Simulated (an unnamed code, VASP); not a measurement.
**Two plane-wave programs on AlN**

File INCAR:

```
PREC = Accurate ; ENCUT = 600
EDIFF = 1E-6 ; ISMEAR = 0
SIGMA = 0.1 ; LREAL = F
LASPH = T ; NELM = 120
ALGO = Normal ; ISIF = 2
LWAVE = F ; LCHARG = T
GGA = PS ; LELF = T
LVHAR = T ; NBANDS = 11
GGA_COMPAT = F
```

Contents of KPOINTS:

```
Automatic mesh
0
Gamma
  8 8 8
```

File POSCAR:

```
AlN
1.0
    0.0000000000      2.1839935600      2.1839935600
    2.1839935600      0.0000000000      2.1839935600
    2.1839935600      2.1839935600      0.0000000000
Al N
1 1
Direct
    0.0000000000      0.0000000000      0.0000000000
    0.2500000000      0.2500000000      0.2500000000
```

Input for the unnamed code:

```yaml
crystal:
  lattice:
    - [0.0, 2.18399356, 2.18399356]
    - [2.18399356, 0.0, 2.18399356]
    - [2.18399356, 2.18399356, 0.0]
  atoms:
    - { symbol: Al, position: [0.0, 0.0, 0.0] }
    - { symbol: "N", position: [0.25, 0.25, 0.25] }
basis:
  ecutwfc: 420
kpoints:
  mp_grid: { grid: [8, 8, 8] }
hamiltonian:
  xc: pbesol
  pseudopotentials: { kind: paw, paw: { folder: soft_1 } }
scf:
  occupations: { method: gaussian, width: 0.1 }
output:
  forces: true
  stress: true
  eigenvalues: true
```

Alike in both runs: task single point; functional PBEsol; k mesh 8 × 8 × 8; occupations gaussian, width 0.1 eV; no spin polarisation.

|  | VASP | unnamed code |
| --- | --- | --- |
| version | VASP 6.6.1 | unnamed code |
| potentials or method | VASP PAW PBE potentials, release 64 (Al, N) | scalar-relativistic, plane waves, PAW |
| plane-wave cutoff (eV) | 600 | 420 |
| valence electrons in the cell | 8 | 8 |

The unnamed code gave:

```
gap on the k mesh at the Fermi level (eV) : 3.19
least direct gap on the mesh (eV)         : 4.12
pressure (GPa)                            : 1.3
```

Problem. What did VASP give for the same quantities?

Solution. gap on the k mesh at the Fermi level (eV): 3.19; least direct gap on the mesh (eV): 4.13; pressure (GPa): 1.2.

VASP's potentials were made for PBE, not for PBEsol, and the unnamed code warns of the same on its side.

Time and hardware:

|  | unnamed code | VASP |
| --- | --- | --- |
| wall time | 0.73 s | not given |
| run on | 2 threads | 1 core |
| processor | Intel Xeon Platinum 8375C (Ice Lake) | Intel Xeon Platinum 8259CL (Skylake/Cascade Lake) |
| launch command | `dft run input.yaml --threads 2 --pin off --max-ram 5120MiB --backend cpu --events-out ev --progress --plain --runs-dir out` | `mpirun -np 1 vasp_std > vasp.out` |

Each run was timed once on a host shared with other jobs, which can slow it. A time includes anything else that the run computed. The unnamed code was a development build.
